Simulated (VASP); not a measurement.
# As (Pm-3m) in VASP: notebook

The runs below take As through relaxation of cell and atoms, single point, with r2SCAN.

All numbers are computed with VASP 6.6.1; they aren't measurements. Logs are shortened: lines on timing, memory, paths and dates and some standing lists are left out, and cuts for length are marked.

## 1. The cell of the first run

It takes space group Pm-3m (No. 221, cubic). The conventional cell has a = 2.613 Å, b = 2.613 Å, c = 2.613 Å, α = 90.00°, β = 90.00°, γ = 90.00°. As (site symmetry m-3m) has 6 As at 2.61 Å within 3.4 Å.

This isn't the form of As at room conditions, which is rhombohedral.

## 2. Relaxation of cell and atoms, r2SCAN

Contents of POSCAR:

```
As
1.0
    2.6130526884      0.0000000000      0.0000000000
    0.0000000000      2.6130526884      0.0000000000
    0.0000000000      0.0000000000      2.6130526884
As
1
Direct
    0.0000000000      0.0000000000      0.0000000000
```

Contents of INCAR.step1:

```
PREC = Accurate
ENCUT = 550
ISMEAR = 0
SIGMA = 0.1
LREAL = False
LASPH = True
NELM = 120
GGA = PE
ALGO = Normal
EDIFF = 1E-5
LWAVE = True
LCHARG = False
GGA_COMPAT = False
IBRION = 2
ISIF = 3
EDIFFG = -0.005
NELMIN = 4
NSW = 100
```

Contents of INCAR.step2:

```
PREC = Accurate
ENCUT = 550
EDIFF = 1E-7
ISMEAR = 0
SIGMA = 0.1
LREAL = False
LASPH = True
NELM = 120
ALGO = Normal
ISIF = 3
LWAVE = False
LCHARG = False
METAGGA = R2SCAN
LMIXTAU = True
IBRION = 2
NSW = 80
EDIFFG = -0.05
ISTART = 1
GGA_COMPAT = False
NELMIN = 4
```

Contents of KPOINTS:

```
Automatic mesh
0
Gamma
  8 8 8
```

Potentials or basis: VASP PAW PBE potentials, release 64 (As).

Command:

```
$ cat potpaw_PBE.64/As/POTCAR > POTCAR
$ cp INCAR.step1 INCAR
$ mpirun -np 1 vasp_std > vasp.out
$ cp INCAR.step2 INCAR
$ mpirun -np 1 vasp_std > vasp.out
```

OUTCAR:

```text
PREC = Accurate
   ENCUT = 550
   EDIFF = 1E-7
   ISMEAR = 0
   LREAL = False
   LASPH = True
   NELM = 120
   ISIF = 3
   METAGGA = R2SCAN
   IBRION = 2
   NSW = 80
   EDIFFG = -0.05
   ISTART = 1
   NELMIN = 4

 ion  position               nearest neighbor table
   1  0.000  0.000  0.000-

  LATTYP: Found a simple cubic cell.
 ALAT       =     2.6130526884

  Lattice vectors:

 A1 = (   2.6130526884,   0.0000000000,   0.0000000000)
 A2 = (   0.0000000000,   2.6130526884,   0.0000000000)
 A3 = (   0.0000000000,   0.0000000000,   2.6130526884)

Analysis of symmetry for initial positions (statically):
=====================================================================
 Subroutine PRICEL returns:
 Original cell was already a primitive cell.

 Routine SETGRP: Setting up the symmetry group for a
 simple cubic supercell.

 Subroutine GETGRP returns: Found 48 space group operations
 (whereof 48 operations were pure point group operations)
 out of a pool of 48 trial point group operations.

The static configuration has the point symmetry O_h .

Analysis of symmetry for dynamics (positions and initial velocities):
=====================================================================
 Subroutine PRICEL returns:
 Original cell was already a primitive cell.

 Routine SETGRP: Setting up the symmetry group for a
 simple cubic supercell.

 Subroutine GETGRP returns: Found 48 space group operations
 (whereof 48 operations were pure point group operations)
 out of a pool of 48 trial point group operations.

The dynamic configuration has the point symmetry O_h .

 Subroutine INISYM returns: Found 48 space group operations
 (whereof 48 operations are pure point group operations),
 and found     1 'primitive' translations

----------------------------------------------------------------------------------------

                                     Primitive cell

  volume of cell :      17.8420

  direct lattice vectors                    reciprocal lattice vectors
     2.613052688  0.000000000  0.000000000     0.382694159  0.000000000  0.000000000
     0.000000000  2.613052688  0.000000000     0.000000000  0.382694159  0.000000000
     0.000000000  0.000000000  2.613052688     0.000000000  0.000000000  0.382694159

  length of vectors
     2.613052688  2.613052688  2.613052688     0.382694159  0.382694159  0.382694159

  position of ions in fractional coordinates (direct lattice)
     0.000000000  0.000000000  0.000000000

  ion indices of the primitive-cell ions
   primitive index   ion index
                 1           1

----------------------------------------------------------------------------------------

 KPOINTS: Automatic mesh

Automatic generation of k-mesh.
 Grid dimensions read from file:
 generate k-points for:    8    8    8

 Generating k-lattice:

  Cartesian coordinates                     Fractional coordinates (reciprocal lattice)
     0.047836770  0.000000000  0.000000000     0.125000000  0.000000000  0.000000000
     0.000000000  0.047836770  0.000000000     0.000000000  0.125000000  0.000000000
     0.000000000  0.000000000  0.047836770     0.000000000  0.000000000  0.125000000

  Length of vectors
     0.047836770  0.047836770  0.047836770

  Shift w.r.t. Gamma in fractional coordinates (k-lattice)
     0.000000000  0.000000000  0.000000000

 Subroutine IBZKPT returns following result:
 ===========================================

 Found     35 irreducible k-points:

 Following reciprocal coordinates:
            Coordinates               Weight
  0.000000  0.000000  0.000000      1.000000
  0.125000  0.000000  0.000000      6.000000
  0.250000  0.000000  0.000000      6.000000
  0.375000  0.000000  0.000000      6.000000
  0.500000  0.000000  0.000000      3.000000
  0.125000  0.125000  0.000000     12.000000
[... 16 lines left out ...]
  0.375000  0.375000  0.125000     24.000000
  0.500000  0.375000  0.125000     24.000000
 [... further k-points ...]
   k-points           NKPTS =     35   k-points in BZ     NKDIM =     35   number of bands    NBANDS=      6
   number of dos      NEDOS =    301   number of ions     NIONS =      1
   total plane-waves  NPLWV =   8000
   dimension x,y,z NGX =    20 NGY =   20 NGZ =   20
   dimension x,y,z NGXF=    40 NGYF=   40 NGZF=   40
   ions per type =               1
   NGX,Y,Z   is equivalent  to a cutoff of  12.72, 12.72, 12.72 a.u.
   NGXF,Y,Z  is equivalent  to a cutoff of  25.45, 25.45, 25.45 a.u.
 SYSTEM =  unknown system
   PREC   = accura    normal or accurate (medium, high low for compatibility)
   ISTART =      1    job   : 0-new  1-cont  2-samecut
   ICHARG =      0    charge: 1-file 2-atom 10-const
   ISPIN  =      1    spin polarized calculation?
   LNONCOLLINEAR =      F non collinear calculations
   LSORBIT =      F    spin-orbit coupling
   LASPH  =      T    aspherical Exc in radial PAW
   ENCUT  =  550.0 eV  40.42 Ry    6.36 a.u.   5.00  5.00  5.00*2*pi/ulx,y,z
   NELM   =    120;   NELMIN=  4; NELMDL=  0     # of ELM steps
   EDIFF  = 0.1E-06   stopping-criterion for ELM
   LREAL  =      F    real-space projection
   EDIFFG = -.5E-01   stopping-criterion for IOM
   NSW    =     80    number of steps for IOM
   IBRION =      2    ionic relax: 0-MD 1-quasi-New 2-CG
   NFREE  =      1    steps in history (QN), initial steepest desc. (CG)
   ISIF   =      3    stress and relaxation
   ISYM   =      2    0-nonsym 1-usesym 2-fastsym
   POTIM  = 0.5000    time-step for ionic-motion
   TEBEG  =    0.0;   TEEND  =   0.0 temperature during run
   PSTRESS=    0.0 pullay stress
   NELECT =       5.0000    total number of electrons
   NUPDOWN=      -1.0000    fix difference up-down
   EMIN   =  10.00;   EMAX   =-10.00  energy-range for DOS
   EFERMI =   0.00;   METHOD = LEGACY
   ISMEAR =     0;   SIGMA  =   0.10  broadening in eV -4-tet -1-fermi 0-gaus
   EFERMI_NEDOS =   21; number of points for ismear=-14 and -15
   IALGO  =     38    algorithm
   IMIX   =      4    mixing-type and parameters
     AMIX     =   0.40;   BMIX     =  1.00
     AMIX_MAG =   1.60;   BMIX_MAG =  1.00
  volume/ion in A,a.u.               =      17.84       120.40
  Fermi-wavevector in a.u.,A,eV,Ry     =   1.071314  2.024489 15.615584  1.147713
  Thomas-Fermi vector in A             =   2.207050
   LORBIT       =      0    0 simple, 1 ext, 2 COOP (PROOUT), +10 PAW based schemes
   METAGGA = R2SCAN    functional components
   LHFCALC =     F    Hartree Fock is set to
   AEXX    =    0.0000 exact exchange contribution
   IVDW    =     0    specifies the selected vdW correction
   LEPSILON=     F    determine dielectric tensor
   LRPA    =     F    only Hartree local field effects (RPA)
 conjugate gradient relaxation of ions
 non-spin polarized calculation
 Gauss-broadening in eV      SIGMA  =   0.10
  energy-cutoff  :      550.00
  volume of cell :       17.84
 maximum number of plane-waves:       552
 NGX is ok and might be reduce to    20

--------------------------------------- Ionic step        1  -------------------------------------------

 number of electron       4.9999998 magnetization

 Free energy of the ion-electron system (eV)
  ---------------------------------------------------
  ext. energy  EPLUGINS =         0.00000000
  ---------------------------------------------------
  free energy    TOTEN  =       -14.44433190 eV

  energy without entropy =      -14.43957330  energy(sigma->0) =      -14.44195260

------------------------ aborting loop because EDIFF is reached ----------------------------------------

  FORCE on cell =-STRESS in cart. coord.  units (eV):
  Direction    XX          YY          ZZ          XY          YZ          ZX
  --------------------------------------------------------------------------------------
  -------------------------------------------------------------------------------------
  Total        1.3064542      1.3064542      1.3064542      0.0000000     -0.0000000      0.0000000
  in kB      117.3168183    117.3168183    117.3168183      0.0000000     -0.0000000      0.0000000
  external PRESSURE =     117.3168183 kB  Pullay stress =       0.0000000 kB

 VOLUME and BASIS-vectors are now :
 -----------------------------------------------------------------------------
  energy-cutoff  :      550.00
  volume of cell :       17.84
      direct lattice vectors                 reciprocal lattice vectors
     2.613052688  0.000000000  0.000000000     0.382694159  0.000000000  0.000000000
     0.000000000  2.613052688  0.000000000     0.000000000  0.382694159  0.000000000
     0.000000000  0.000000000  2.613052688     0.000000000  0.000000000  0.382694159
[... 36 lines left out ...]
 POSITION                                       TOTAL-FORCE (eV/Angst)
 -----------------------------------------------------------------------------------
      0.00000      0.00000      0.00000         0.000000      0.000000      0.000000
 -----------------------------------------------------------------------------------
    total drift:                               -0.000000      0.000000      0.000000

  FREE ENERGIE OF THE ION-ELECTRON SYSTEM (eV)
  ---------------------------------------------------
  free  energy   TOTEN  =       -14.4998817043 eV

  energy  without entropy=      -14.4946130615  energy(sigma->0) =      -14.49724738

--------------------------------------- Ionic step        3  -------------------------------------------

 number of electron       5.0000001 magnetization

 Free energy of the ion-electron system (eV)
  ---------------------------------------------------
  ext. energy  EPLUGINS =         0.00000000
  ---------------------------------------------------
  free energy    TOTEN  =       -14.52316591 eV

  energy without entropy =      -14.51784310  energy(sigma->0) =      -14.52050450

 E-fermi :   5.5549     XC(G=0): -10.8484

 val. band max:        5.5471869933   @ k =   0.3750   0.2500   0.1250
 cond. band min:       5.8016589302   @ k =   0.3750   0.2500   0.2500
 fundamental gap:      0.2544719369
 Fermi energy:         5.5548569772

 k-point     1 :       0.0000    0.0000    0.0000
  band No.  band energies     occupation
      1      -9.9371      2.00000
      2       9.8726      0.00000
      3       9.8726      0.00000
      4       9.8726      0.00000
      5      14.4855      0.00000
      6      14.4855      0.00000

 k-point     2 :       0.1250    0.0000    0.0000
  band No.  band energies     occupation
      1      -9.6411      2.00000
      2       7.0055      0.00000
      3      10.1316      0.00000
      4      10.1316      0.00000
      5      14.7462      0.00000
      6      16.1769      0.00000
[... 181 lines left out ...]
 k-point    23 :       0.3750    0.3750    0.1250
  band No.  band energies     occupation
      1      -4.7855      2.00000
      2       2.0908      2.00000
      3       2.6196      2.00000
      4      11.0219      0.00000
      5      11.4683      0.00000
      6      19.8339      0.00000

 k-point    24 :       0.5000    0.3750    0.1250
  band No.  band energies     occupation
      1      -3.9178      2.00000
      2       0.8300      2.00000
      3       2.9643      2.00000
      4      10.0650      0.00000
      5      11.7542      0.00000
      6      19.0310      0.00000

 [... further k-points ...]

------------------------ aborting loop because EDIFF is reached ----------------------------------------

  FORCE on cell =-STRESS in cart. coord.  units (eV):
  Direction    XX          YY          ZZ          XY          YZ          ZX
  --------------------------------------------------------------------------------------
  -------------------------------------------------------------------------------------
  Total       -0.0181599     -0.0181599     -0.0181599     -0.0000000     -0.0000000     -0.0000000
  in kB       -1.4471285     -1.4471285     -1.4471285     -0.0000000     -0.0000000     -0.0000000
  external PRESSURE =      -1.4471285 kB  Pullay stress =       0.0000000 kB

 VOLUME and BASIS-vectors are now :
 -----------------------------------------------------------------------------
  energy-cutoff  :      550.00
  volume of cell :       20.11
      direct lattice vectors                 reciprocal lattice vectors
     2.719188802  0.000000000  0.000000000     0.367756737 -0.000000000  0.000000000
     0.000000000  2.719188802  0.000000000    -0.000000000  0.367756737  0.000000000
    -0.000000000 -0.000000000  2.719188802    -0.000000000 -0.000000000  0.367756737

 POSITION                                       TOTAL-FORCE (eV/Angst)
 -----------------------------------------------------------------------------------
      0.00000      0.00000      0.00000         0.000000      0.000000      0.000000
 -----------------------------------------------------------------------------------
    total drift:                               -0.000000     -0.000000      0.000000

  FREE ENERGIE OF THE ION-ELECTRON SYSTEM (eV)
  ---------------------------------------------------
  free  energy   TOTEN  =       -14.5231659072 eV

  energy  without entropy=      -14.5178430995  energy(sigma->0) =      -14.52050450

 reached required accuracy - stopping structural energy minimisation
```

Run time: 64 s. Hardware: 1 thread of Intel Xeon (Emerald Rapids), shared host; peak memory 0.13 GiB.

What came out:

- Free energy: -14.5232 eV
- Relaxed volume: 20.11 Å³/atom
- Relaxed cell: a = 2.719 Å, b = 2.719 Å, c = 2.719 Å, α = 90.00°, β = 90.00°, γ = 90.00°
- Space group after relaxing (to 0.1 Å): Pm-3m (No. 221)
- Energy gained by relaxing: 78.8 meV/atom
- Ionic steps: 3
- Pressure after relaxing: -0.1 GPa
- Band gap on the k mesh: zero (an odd number of electrons rules out a gap without spin polarisation)

Step by step:
```csv
step,energy change (eV),largest force (eV/Å),pressure (GPa),volume (Å³)
1,0.0000,0.0000,11.73,17.84
2,-0.0555,0.0000,-5.16,21.43
3,-0.0788,0.0000,-0.14,20.11
```

Final structure:
```yaml
crystal:
  lattice:
    - [2.71919, 0.00000, 0.00000]
    - [0.00000, 2.71919, 0.00000]
    - [0.00000, 0.00000, 2.71919]
  atoms:
    - { symbol: As, position: [0.00000, 0.00000, 0.00000] }
```

Caveat: the PAW data sets were made with another functional, which shifts forces and pressure a little; an odd number of electrons without spin polarisation forces a metal; a magnetic or distorted state may lie lower. Zero-point motion and thermal expansion aren't in these numbers.

(Part 1 of 2 ends here.)

The gap in the log of VASP goes by the Fermi energy; the results here count the filled bands.